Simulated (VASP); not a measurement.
Input of a VASP 6.6.1 run:

INCAR

```
SYSTEM = MgS
PREC     = Accurate       ! precision mode
ENCUT    = 600            ! plane-wave cutoff, eV
EDIFF    = 1E-7           ! SCF threshold, eV
ISMEAR   = 0              ! smearing method
SIGMA    = 0.02           ! smearing width, eV
LREAL    = .FALSE.        ! projectors in reciprocal space
LASPH    = .TRUE.         ! aspherical terms in the spheres
NELM     = 60             ! most SCF steps
ALGO     = Normal         ! electronic algorithm
ISIF     = 4              ! what is computed and relaxed
LWAVE    = .FALSE.        ! write WAVECAR
LCHARG   = .FALSE.        ! write CHGCAR
GGA      = PE             ! functional
IBRION   = 2              ! ionic algorithm
NSW      = 50             ! ionic steps
EDIFFG   = -0.01          ! ionic threshold
```

KPOINTS

```
regular mesh
0
G
  4 4 6
  0 0 0
```

Contents of POSCAR:

```
MgS
1.0
    7.1134947604      0.0000000000      0.0000000000
    0.0000000000      7.1134947604      0.0000000000
    0.0000000000      0.0000000000      3.7558208122
Mg S
4 4
Direct
    0.6643331686      0.6643331686      0.5000000000
    0.1643331686      0.8356668314      0.2500000000
    0.3356668314      0.3356668314      0.0000000000
    0.8356668314      0.1643331686      0.7500000000
    0.8321470247      0.8321470247      0.0000000000
    0.3321470247      0.6678529753      0.7500000000
    0.1678529753      0.1678529753      0.5000000000
    0.6678529753      0.3321470247      0.2500000000
```

Potentials or basis: VASP PAW PBE potentials, release 64 (Mg, S).

Run with:

```console
$ cat potpaw_PBE.64/Mg/POTCAR potpaw_PBE.64/S/POTCAR > POTCAR
$ mpirun -np 1 vasp_std > vasp.out
```

**Question.** What does it give for the band gap on the k mesh?

**Answer.** 2.57 eV.

Forces on the atoms (eV/Å):
```
Mg   0.004  0.004  0.000
Mg   0.004 -0.004  0.000
Mg  -0.004 -0.004  0.000
Mg  -0.004  0.004  0.000
S   -0.001 -0.001  0.000
S   -0.001  0.001  0.000
S    0.001  0.001  0.000
S    0.001 -0.001  0.000
```

Time and hardware: the PBE cell relaxation behind this (8 atoms in its input) took 4.4 min of wall time on one MPI rank of Intel Xeon 8259CL. The host was shared with other jobs.
